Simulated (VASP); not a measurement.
Here is a VASP 6.6.1 calculation.

File INCAR:

```
SYSTEM = MnS
ALGO = Normal
EDIFF = 1E-6
ENCUT = 500
GGA = PS
GGA_COMPAT = .False.
ISIF = 2
ISMEAR = 0
ISPIN = 2
IVDW = 12
LASPH = .True.
LCHARG = .False.
LMAXMIX = 4
LORBIT = 11
LREAL = .False.
LWAVE = .False.
MAGMOM = 4.35 -4.35 0 0
NBANDS = 31
NELM = 200
PREC = Accurate
SIGMA = 0.1
```

KPOINTS

```
k-points
0
Gamma
  6 6 4
  0 0 0
```

The input POSCAR:

```
MnS
1.0
    0.0000000000      2.6659276553     -2.6659276553
    0.0000000000      2.6659276553      2.6659276553
    5.1495179131      0.0000000000      0.0000000000
Mn S
2 2
Direct
    0.0000000000      0.0000000000      0.0000000000
    0.5000000000      0.5000000000      0.5000000000
    0.0000000000      0.5000000000      0.2500001020
    0.5000000000      1.0000000000      0.7499998980
```

Potentials or basis: VASP PAW PBE potentials, release 64 (Mn_pv, S).

Run with:

```console
$ cat potpaw_PBE.64/Mn_pv/POTCAR potpaw_PBE.64/S/POTCAR > POTCAR
$ mpirun -np 1 vasp_std > vasp.out
```

**Question.** Estimate the site moments.

**Answer.** Mn +3.72, -3.72; S +0.00 μB.

**Question.** What does it give for the dispersion energy per atom?

**Answer.** -0.344 eV.

**Question.** Predict the net moment.

**Answer.** 0.00 μB per cell.

Stress tensor (GPa, compression positive):
```
-0.06  0.00  0.00
 0.00  0.20  0.00
 0.00  0.00  0.20
```

Caveat: the antiferromagnetic order is the one typed at the start, and another may lie lower; the PAW data sets were made with another functional, which shifts forces and pressure a little.

The PBEsol+D3(BJ) single point behind this (4 atoms in its input) took 1.7 min (wall time) on one MPI rank of Intel Xeon 8481C. The host was shared with other jobs, which can slow a run.
